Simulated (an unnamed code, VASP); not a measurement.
**Two plane-wave programs on InPd**

```
In Pd
1.0
     3.42095    0.00000    0.00000
     0.00000    3.42095    0.00000
     0.00000    0.00000    3.07390
In Pd
1 1
Cartesian
  -0.0737 0.0000 0.0000
  1.7900 1.7105 1.5369
```

Change from the starting cell: mode 4 frozen in at -0.077 Å, strain +e along z and -e/2 along x and y -0.0700.

Alike in both runs: task single point; functional PBE; k mesh 14 × 14 × 14; occupations gaussian, width 0.15 eV; no spin polarisation.

```csv
,VASP,unnamed code
version,VASP 6.6.1,unnamed code
potentials or method,"VASP PAW PBE potentials, release 64 (In_d, Pd)","scalar-relativistic, plane waves, PAW"
plane-wave cutoff (eV),520,420
valence electrons in the cell,23,31
```

|  | VASP | unnamed code | unnamed code less VASP |
| --- | --- | --- | --- |
| gap on the k mesh at the Fermi level (eV) | none | none | - |
| pressure (GPa) | 1.8 | 1.8 | +0.01 |
| traceless stress, the component that is largest in VASP (GPa) | 2.93 | 2.93 | +0.002 |
| rms of the force components (eV/Å) | 0.336 | 0.331 | -0.0050 |

Atom by atom the forces differ by 0.005 eV/Å (rms over components). A gap of «none» marks a metal or a gap that the smearing closes. VASP's potentials hold 23 valence electrons a cell and the unnamed code's 31, so a difference there can come from the potentials and not from the codes.

Time and hardware:

|  | VASP | unnamed code |
| --- | --- | --- |
| wall time | not given | 15 s |
| run on | 1 core | 1 thread |
| processor | Intel Xeon Platinum 8259CL (Skylake/Cascade Lake) | Intel Xeon 6975P-C (Granite Rapids) |
| launch command | `mpirun -np 1 vasp_std > vasp.out` | `dft run input.yaml --threads 1 --pin off --max-ram 2048MiB --backend cpu --events-out ev --progress --plain --runs-dir out` |

Each time is that of a single run on a shared host, so it is rough. A time includes anything else that the run computed. The unnamed code was a development build.
